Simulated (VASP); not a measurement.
Here is a VASP 6.6.1 calculation.

INCAR

```
PREC = Accurate ; ENCUT = 520
EDIFF = 1E-6 ; ISMEAR = -1
SIGMA = 0.05 ; LREAL = F
LASPH = T ; NELM = 100
ALGO = Normal ; ISIF = 2
LWAVE = F ; LCHARG = F
GGA = PS ; NBANDS = 63
```

File KPOINTS:

```
regular mesh
0
Gamma
  4 4 2
```

Contents of POSCAR:

```
HfIn4SiO6
1.0
    5.1832303422      0.0000028352      0.0000000000
   -2.5916176265      4.4888077324      0.0000000000
    0.0000000000      0.0000000000      9.9446804736
Hf In Si O
1 4 1 6
Direct
    0.6666666667      0.3333333333      0.0000000000
    0.0000000000      0.0000000000      0.3196612551
    0.0000000000      0.0000000000      0.6803387449
    0.3333333333      0.6666666667      0.7758282451
    0.3333333333      0.6666666667      0.2241717549
    0.0000000000      0.0000000000      0.0000000000
    0.9773382875      0.7049655870      0.8942832870
    0.2950344130      0.0226617125      0.1057167130
    0.2950344130      0.2723727004      0.8942832870
    0.7276272996      0.7049655870      0.1057167130
    0.7276272996      0.0226617125      0.8942832870
    0.9773382875      0.2723727004      0.1057167130
```

Potentials or basis: VASP PAW PBE potentials, release 64 (Hf_pv, In_d, Si, O).

The run is started by

```bash
$ cat potpaw_PBE.64/Hf_pv/POTCAR potpaw_PBE.64/In_d/POTCAR potpaw_PBE.64/Si/POTCAR potpaw_PBE.64/O/POTCAR > POTCAR
$ mpirun -np 1 vasp_std > vasp.out
```

Task: Estimate the band gap on the k mesh.

Result: Zero (bands 51 and 52 overlap by 0.30 eV).

Task: Estimate the pressure.

Result: -0.3 GPa.

Task: What does it give for the largest force?

Result: 0.150 eV/Å.

Stress tensor (GPa, compression positive):
```
-0.40  0.00  0.00
 0.00 -0.40  0.00
 0.00  0.00 -0.19
```

Caveat: the PAW data sets were made with another functional, which shifts forces and pressure a little; spin-orbit coupling is left out, which moves the levels of the heavy elements.

Time and hardware: the PBEsol single point behind this (12 atoms in its input) needed 1.7 min of wall time on one MPI rank of AMD EPYC 9R45 (Zen 5). The host was shared with other jobs.
